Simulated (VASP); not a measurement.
A run of VASP 6.6.1 is set up as follows.

File INCAR:

```
SYSTEM = Sr
PREC = Accurate
ENCUT = 520
EDIFF = 1E-7
ISMEAR = 0
SIGMA = 0.1
LREAL = .False.
LASPH = .True.
NELM = 60
ALGO = Normal
ISIF = 2
LWAVE = .False.
LCHARG = .False.
GGA = PE
NBANDS = 11
```

File KPOINTS:

```
Automatic mesh
0
Gamma
  12 12 12
  0 0 0
```

Contents of POSCAR:

```
Sr
1.0
    0.0000000000      3.0131732450      3.0131732450
    3.0131732450      0.0000000000      3.0131732450
    3.0131732450      3.0131732450      0.0000000000
Sr
1
Direct
    0.0000000000      0.0000000000      0.0000000000
```

Potentials or basis: VASP PAW PBE potentials, release 64 (Sr_sv).

Command:

```bash
$ cat potpaw_PBE.64/Sr_sv/POTCAR > POTCAR
$ mpirun -np 1 vasp_std > vasp.out
```

(1) Predict the band gap on the k mesh.

(2) What does it give for the pressure?

Results:

(1) zero (bands 5 and 6 overlap by 0.05 eV).

(2) 0.0 GPa.

Timing: the PBE single point behind this needed 18 s on one MPI rank of AMD EPYC 9R45 (Zen 5). The host was shared with other jobs, which can slow a run.
